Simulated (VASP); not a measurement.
A run of VASP 6.6.1 is set up as follows.

The input INCAR:

```
  PREC = Accurate
  ENCUT = 500
  EDIFF = 1E-6
  ISMEAR = 0
  SIGMA = 0.1
  LREAL = False
  LASPH = True
  NELM = 120
  ALGO = Normal
  ISIF = 2
  LWAVE = False
  LCHARG = False
  GGA = PE
  NBANDS = 36
  GGA_COMPAT = False
```

Contents of KPOINTS:

```
regular mesh
0
Gamma
  4 4 4
```

File POSCAR:

```
ZnBi3
1.0
    4.8731640000      0.0000000000      0.0000000000
    0.0000000000      4.8731640000      0.0000000000
    0.0000000000      0.0000000000      4.8731640000
Bi Zn
3 1
Direct
    0.5012740000      0.5034330000      0.0077510000
    0.5021730000     -0.0099330000      0.5044280000
   -0.0092120000      0.5031560000      0.4995730000
   -0.0008890000      0.0012990000     -0.0030800000
```

Potentials or basis: VASP PAW PBE potentials, release 64 (Bi_d, Zn).

Run with:

```console
$ cat potpaw_PBE.64/Bi_d/POTCAR potpaw_PBE.64/Zn/POTCAR > POTCAR
$ mpirun -np 1 vasp_std > vasp.out
```

Task: What does it give for the pressure?

Result: 0.7 GPa.

Task: What does it give for the band gap on the k mesh?

Result: Zero (an odd number of electrons rules out a gap without spin polarisation).

Task: What does it give for the largest force?

Result: 0.157 eV/Å.

Forces in eV/Å, atoms in the order of the input:
```
Bi  -0.078 -0.082 -0.044
Bi  -0.070  0.133  0.045
Bi   0.114 -0.088 -0.002
Zn   0.034  0.037  0.001
```

Caveat: spin-orbit coupling is left out, which moves the levels of the heavy elements.

The PBE single point behind this (4 atoms in its input) took 91 s of wall time on one MPI rank of Intel Xeon (Emerald Rapids). The host was shared with other jobs, which can slow a run.
